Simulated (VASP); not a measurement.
BN, 4 atoms in the cell. The structure is hexagonal, space group P6_3/mmc (No. 194). Conventional cell: a = 2.491 Å, b = 2.491 Å, c = 4.001 Å, α = 90.00°, β = 90.00°, γ = 120.00°. B (site symmetry -3m) has 6 N at 1.75 Å and 2 B at 2.00 Å within 2.3 Å. Within 2.3 Å of N (site symmetry -6m2) lie 6 B at 1.75 Å. 

* Program: VASP 6.6.1
* Task: single point
* Functional: r2SCAN
* Potentials or basis: VASP PAW PBE potentials, release 64 (B, N)
* Cutoff: 660 eV
* k mesh: 6 × 6 × 2
* Occupations: gaussian, width 0.01 eV
* Spin: no spin polarisation
* Dipole correction: no
* Further INCAR settings: ALGO = Normal; EDIFF = 1e-06; NBANDS = 16

Potentials or basis: VASP PAW PBE potentials, release 64 (B, N).

Command:

```bash
$ cat potpaw_PBE.64/B/POTCAR potpaw_PBE.64/N/POTCAR > POTCAR
$ cp INCAR.step1 INCAR
$ mpirun -np 1 vasp_std > vasp.out
$ cp INCAR.step2 INCAR
$ mpirun -np 1 vasp_std > vasp.out
```

Hardware: 1 thread of Intel(R) Xeon(R) 6975P-C (Granite Rapids), with other jobs on the host.

Task: Estimate the wall time of this run.

Result: Run time: 19 s on 1 thread of Intel(R) Xeon(R) 6975P-C (Granite Rapids), on a shared host, peak memory 0.15 GiB. Counts: k points 14.
